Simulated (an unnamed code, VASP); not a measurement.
**One calculation of W, two programs**

```
W
1.0
    -1.56769    1.56769    1.56769
     1.56769   -1.56769    1.56769
     1.56769    1.56769   -1.56769
W
1
Direct
  0.00000 0.00000 0.00000
```

Alike in both runs: task single point; functional LDA; k mesh 20 × 20 × 20; occupations fermi-dirac, width 0.1 eV; no spin polarisation.

|  | VASP | unnamed code |
| --- | --- | --- |
| version | VASP 6.6.1 | unnamed code |
| potentials or method | VASP PAW LDA potentials, release 64 (W_sv), cutoff 520 eV | plane waves (420 eV) with PAW, scalar-relativistic |
| valence electrons in the cell | 14 | 14 |

|  | VASP | unnamed code | unnamed code less VASP |
| --- | --- | --- | --- |
| pressure (GPa) | 1.9 | 0.0 | -1.96 |

LDA's correlation is that of Perdew and Zunger in VASP and of Perdew and Wang (1992) in the unnamed code.

Spin-orbit coupling is off throughout.

How long it took:

|  | VASP | unnamed code |
| --- | --- | --- |
| wall time | not given | 1.4 s |
| run on | 1 core | 2 threads |
| processor | AMD EPYC 7R43 (Zen 3) | Arm Neoverse V2 |
| launch command | `mpirun -np 1 vasp_std > vasp.out` | `dft run input.yaml --threads 2 --pin off --max-ram 5120MiB --backend cpu --events-out ev --progress --plain --runs-dir out` |

Each time is that of a single run on a shared host, so it is rough. A run may also have computed things that aren't shown. The unnamed code was a development build. These times show the scale of the cost.
